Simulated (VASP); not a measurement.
A run of VASP 6.6.1 is set up as follows.

Contents of INCAR:

```
SYSTEM = HfO2
ALGO = Normal
EDIFF = 1E-6
ENCUT = 520
GGA = PE
ISIF = 2
ISMEAR = -1
LASPH = .TRUE.
LCHARG = .FALSE.
LREAL = Auto
LWAVE = .FALSE.
NBANDS = 106
NELM = 60
PREC = Accurate
SIGMA = 0.1293
```

File KPOINTS:

```
Automatic mesh
0
Gamma
  2 2 2
  0.5 0.5 0.5
```

File POSCAR:

```
HfO2
1.0
   -5.1646930503      5.1646930503      0.0000000000
   -5.1646930503      0.0000000000      5.1646930503
    0.0000000000      5.1646930503      5.1646930503
Hf O
8 16
Direct
    0.9960282150      1.0193113025      0.4870982603
    0.5230986573      0.9563726154      0.5269395438
    1.0001824793      0.4998615552      0.5104068091
    0.9980302701      0.9930783785      0.0055314033
    0.4943474811      0.4694015649      0.5328750369
    0.5311477320      0.9849297820     -0.0122336409
    1.0100767750      0.5003121144     -0.0045395728
    0.4553353853      0.4840033039      0.0536011525
    0.8575561910      0.9130510669      0.3564842058
    0.4373029487      0.8409917991      0.4000883460
    0.8402291206      0.4105443401      0.3378166878
    0.8996946101      0.8553022333      0.9078315893
    0.3962487180      0.3573860018      0.3987559338
    0.3771182490      0.8980944182      0.8554682644
    0.9789909005      0.3307018410      0.8793315412
    0.3691470106      0.3790155544      0.8708050907
    0.6571723560      0.6351851829      0.0271544695
    0.1112553049      0.6061023316      0.1630380531
    0.6187566171      0.1581565433      0.0880526675
    0.6520374913      0.5710880533      0.6892962399
    0.1526263018      0.1009512075      0.1788621300
    0.1222201385      0.6609435385      0.5961946760
    0.6459767246      0.1061359300      0.6586047742
    0.1174425071      0.1454437839      0.6107558512
```

Potentials or basis: VASP PAW PBE potentials, release 64 (Hf_pv, O).

Command:

```bash
$ cat potpaw_PBE.64/Hf_pv/POTCAR potpaw_PBE.64/O/POTCAR > POTCAR
$ mpirun -np 1 vasp_std > vasp.out
```

Predict the band gap on the k mesh.

3.78 eV (least direct gap 3.87 eV).

Predict the pressure.

-1.6 GPa.

What does it give for the largest force?

3.378 eV/Å.

Stress tensor (GPa, compression positive):
```
-5.46 -0.13  3.34
-0.13  3.82  3.08
 3.34  3.08 -3.23
```

Caveat: the stress differs along the axes, from -5 to 4 GPa; the atoms stand as in a frame of molecular dynamics; spin-orbit coupling is left out, which moves the levels of the heavy elements; a shifted mesh leaves out Γ, where band edges can lie; forces of over 1 eV/Å act on the atoms, so gaps and moduli don't describe the material at rest. A k mesh can miss the band edges.

Timing: the PBE single point behind this (24 atoms in its input) took 12 min (wall time) on one MPI rank of Intel Xeon Platinum 8488C (Sapphire Rapids). The host was shared, so the time is rough.
